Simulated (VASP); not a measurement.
The system is LuGe3O.

```
Lu Ge O
1.0
     4.39755    0.00000    0.00000
     0.00000    4.39755    0.00000
     0.00000    0.00000    4.39755
Lu Ge O
1 3 1
Direct
  0.00000 0.00000 0.00000
  0.00000 0.50000 0.50000
  0.50000 0.00000 0.50000
  0.50000 0.50000 0.00000
  0.50000 0.50000 0.50000
```

The cell was generated, and may not be a known phase.

| Item | Value |
| --- | --- |
| Program | VASP 6.6.1 |
| Task | relaxation of cell and atoms |
| Functional | PBE |
| Potentials or basis | VASP PAW PBE potentials, release 64 (Lu, Ge_d, O) |
| Cutoff | 600 eV |
| k mesh | 8 × 8 × 8 |
| Occupations | gaussian, width 0.1 eV |
| Spin | no spin polarisation |

At the start: pressure 2.9 GPa; volume 17.01 Å³/atom.

Q: How do energy, volume and symmetry change on relaxing?

A: Over 3 steps the energy falls by 5.1 meV/atom and the volume is 17.60 Å³/atom (+3.5 %); space group Pm-3m (No. 221, to 0.1 Å) before and after.

Step by step:
```
step  energy change (eV)  largest force (eV/Å)  pressure (GPa)  volume (Å³)
   1              0.0000                0.0000            2.91        85.04
   2             -0.0234                0.0000           -0.69        88.89
   3             -0.0257                0.0000           -0.03        88.00
```

Final structure:
```cif
data_structure
_symmetry_space_group_name_H-M 'P 1'
_symmetry_Int_Tables_number 1
_cell_length_a 4.4479
_cell_length_b 4.4479
_cell_length_c 4.4479
_cell_angle_alpha 90.000
_cell_angle_beta 90.000
_cell_angle_gamma 90.000
_cell_volume 88.00
loop_
_atom_site_label
_atom_site_type_symbol
_atom_site_fract_x
_atom_site_fract_y
_atom_site_fract_z
_atom_site_occupancy
Lu1 Lu 0.00000 0.00000 0.00000 1
Ge1 Ge 0.00000 0.50000 0.50000 1
Ge2 Ge 0.50000 0.00000 0.50000 1
Ge3 Ge 0.50000 0.50000 0.00000 1
O1 O 0.50000 0.50000 0.50000 1
```

Caveat: an odd number of electrons without spin polarisation forces a metal; a magnetic or distorted state may lie lower.

Run time: the PBE cell relaxation behind this (5 atoms in its input) took 7.2 min of wall time on one MPI rank of Intel Xeon Platinum 8488C (Sapphire Rapids). The command was `mpirun -np 1 vasp_std > vasp.out`. The host was shared, so the time is rough.
